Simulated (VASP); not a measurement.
Here is a VASP 6.6.1 calculation.

File INCAR:

```
SYSTEM = Ag2O
  GGA = PS
  ISMEAR = 0
  SIGMA = 0.03
  LWAVE = .False.
  LCHARG = .False.
  ISIF = 2
  ISYM = 0
  PREC = Accurate
  LASPH = .True.
  LREAL = .False.
  ALGO = Normal
  EDIFF = 1E-7
  NELM = 120
  GGA_COMPAT = .False.
  ENCUT = 640
  EFERMI = MIDGAP
```

File KPOINTS:

```
k-points
0
Gamma
  1 1 1
```

File POSCAR:

```
Ag2O
1.0
    9.4360000000      0.0000000000      0.0000000000
    0.0000000000      9.4360000000      0.0000000000
    0.0000000000      0.0000000000      4.7180000000
Ag O
16 8
Direct
    0.3782120000      0.1216820000      0.7464680000
    0.3753810000      0.6290340000      0.7435600000
    0.8811350000      0.1210880000      0.7543380000
    0.8769460000      0.6254080000      0.7505320000
    0.3791280000      0.3725050000      0.2495540000
    0.3753350000      0.8766750000      0.2482730000
    0.8734830000      0.3766500000      0.2488050000
    0.8738160000      0.8745210000      0.2567740000
    0.1336500000      0.3772830000      0.7549610000
    0.1245630000      0.8695460000      0.7520110000
    0.6239730000      0.3722390000      0.7524440000
    0.6248350000      0.8791280000      0.7381400000
    0.1212300000      0.1323160000      0.2604020000
    0.1207730000      0.6136190000      0.2474100000
    0.6227160000      0.1296560000      0.2469160000
    0.6212800000      0.6292470000      0.2520850000
    0.2485280000      0.2532360000      0.5022210000
    0.2548610000      0.7511080000      0.4989840000
    0.7468680000      0.2473540000      0.5044870000
    0.7464360000      0.7503810000      0.4993610000
    0.0029310000      0.0040000000     -0.0002840000
    0.0005070000      0.4956420000      0.0036350000
    0.4999730000      0.0001070000     -0.0014020000
    0.4980260000      0.4954840000     -0.0004540000
```

Potentials or basis: VASP PAW PBE potentials, release 64 (Ag, O).

Run with:

```console
$ cat potpaw_PBE.64/Ag/POTCAR potpaw_PBE.64/O/POTCAR > POTCAR
$ mpirun -np 8 vasp_std > vasp.out
```

Predict the largest force.

2.260 eV/Å.

Predict the pressure.

2.2 GPa.

Stress tensor (GPa, compression positive):
```
 4.37  0.01 -0.08
 0.01  4.31  0.18
-0.08  0.18 -2.18
```

Caveat: the k points lie up to 1.33 Å⁻¹ apart; the cell differs from its parent crystal (atoms moved at random); the PAW data sets were made with another functional, which shifts forces and pressure a little.

The PBEsol single point behind this (24 atoms in its input) took 62 s of wall time on 8 MPI ranks of Intel Xeon Platinum 8488C (Sapphire Rapids). The host was shared with other jobs.
